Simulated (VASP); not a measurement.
Input of a VASP 6.6.1 run:

INCAR

```
PREC = Accurate
ENCUT = 1000
EDIFF = 1E-6
ISMEAR = 0
SIGMA = 0.01
LREAL = F
LASPH = T
NELM = 120
ALGO = Normal
ISIF = 2
LWAVE = F
LCHARG = F
GGA = PE
IVDW = 12
NBANDS = 11
GGA_COMPAT = F
NELMDL = -8
```

File KPOINTS:

```
regular mesh
0
Gamma
  1 1 1
```

File POSCAR:

```
H2O
1.0
   12.0000000000      0.0000000000      0.0000000000
    0.0000000000     12.5000000000      0.0000000000
    0.0000000000      0.0000000000     13.0000000000
O H
1 2
Direct
    0.5000000000      0.5000000000      0.5229517360
    0.5000000000      0.5611373503      0.4770566512
    0.5000000000      0.4388626497      0.4770566512
```

Potentials or basis: VASP PAW PBE potentials, release 64 (O_h, H_h).

Command:

```bash
$ cat potpaw_PBE.64/O_h/POTCAR potpaw_PBE.64/H_h/POTCAR > POTCAR
$ mpirun -np 1 vasp_gam > vasp.out
```

Q: What does it give for the gap between the frontier levels?

A: 6.23 eV.

Q: Predict the largest force.

A: 0.012 eV/Å.

Forces in eV/Å, atoms in the order of the input:
```
O    0.000  0.000 -0.002
H    0.000  0.012  0.001
H    0.000 -0.012  0.001
```

Cost: the PBE+D3(BJ) single point behind this (3 atoms in its input) took 5 min of wall time on one MPI rank of AMD EPYC 7R43 (Zen 3). The host was shared with other jobs, which can slow a run.
